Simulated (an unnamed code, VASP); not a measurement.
AlP: VASP beside the unnamed code

The input INCAR:

```
PREC = Accurate
ENCUT = 500
EDIFF = 1E-6
ISMEAR = 0
SIGMA = 0.02
LREAL = F
LASPH = T
NELM = 120
ALGO = Normal
ISIF = 2
LWAVE = F
LCHARG = F
GGA = CA
NBANDS = 11
GGA_COMPAT = F
```

KPOINTS

```
regular mesh
0
Gamma
  10 10 10
```

File POSCAR:

```
AlP
1.0
    0.0000000000      2.7168541779      2.7168541779
    2.7168541779      0.0000000000      2.7168541779
    2.7168541779      2.7168541779      0.0000000000
Al P
1 1
Direct
    0.0000000000      0.0000000000      0.0000000000
    0.2500000000      0.2500000000      0.2500000000
```

Input for the unnamed code:

```yaml
crystal:
  lattice:
    - [0.0, 2.7168541779, 2.7168541779]
    - [2.7168541779, 0.0, 2.7168541779]
    - [2.7168541779, 2.7168541779, 0.0]
  atoms:
    - { symbol: Al, position: [0.0, 0.0, 0.0] }
    - { symbol: P, position: [0.25, 0.25, 0.25] }
basis:
  ecutwfc: 420
kpoints:
  mp_grid: { grid: [10, 10, 10] }
  band_path:
    path:
      - [[0.0, 0.0, 0.0], [-0.5, -0.5, 0.0], [-0.375, -0.375, 0.25]]
      - [[-0.375, 0.0, 0.375], [0.0, 0.0, 0.0], [0.0, 0.0, 0.5], [-0.5, -0.25, 0.25], [-0.5, -0.5, 0.0]]
    npoints: 10
hamiltonian:
  xc: lda
  pseudopotentials: { kind: paw, paw: { folder: soft_1 } }
scf:
  occupations: { method: gaussian, width: 0.02 }
  n_extra_bands: 7
output:
  forces: true
  stress: true
  eigenvalues: true
  write_density: true
  write_potential: true
  elf: true
  volumetric_format: npy
```

Alike in both runs: task single point; functional LDA; k mesh 10 × 10 × 10; occupations gaussian, width 0.02 eV; no spin polarisation.

```csv
,VASP,unnamed code
version,VASP 6.6.1,unnamed code
potentials or method,"VASP PAW LDA potentials, release 64 (Al, P), cutoff 500 eV","scalar-relativistic, plane waves, PAW"
valence electrons in the cell,8,8
```

|  | VASP | unnamed code | unnamed code less VASP |
| --- | --- | --- | --- |
| gap on the k mesh at the Fermi level (eV) | 1.41 | 1.42 | +0.005 |
| least direct gap on the mesh (eV) | 3.24 | 3.23 | -0.016 |
| pressure (GPa) | 0.1 | 0.0 | -0.05 |

LDA's correlation is that of Perdew and Zunger in VASP and of Perdew and Wang (1992) in the unnamed code.

Time and hardware:

- unnamed code: 1.5 s of wall time on 2 threads of an AMD EPYC 7R13 (Zen 3), started by `dft run input.yaml --threads 2 --pin off --max-ram 32768MiB --backend cpu --events-out ev --progress --plain --runs-dir out`.

Each time is that of a single run on a host shared with other jobs, which can slow it. A time includes anything else that the run computed. The unnamed code was a development build. These times show the scale of the cost.
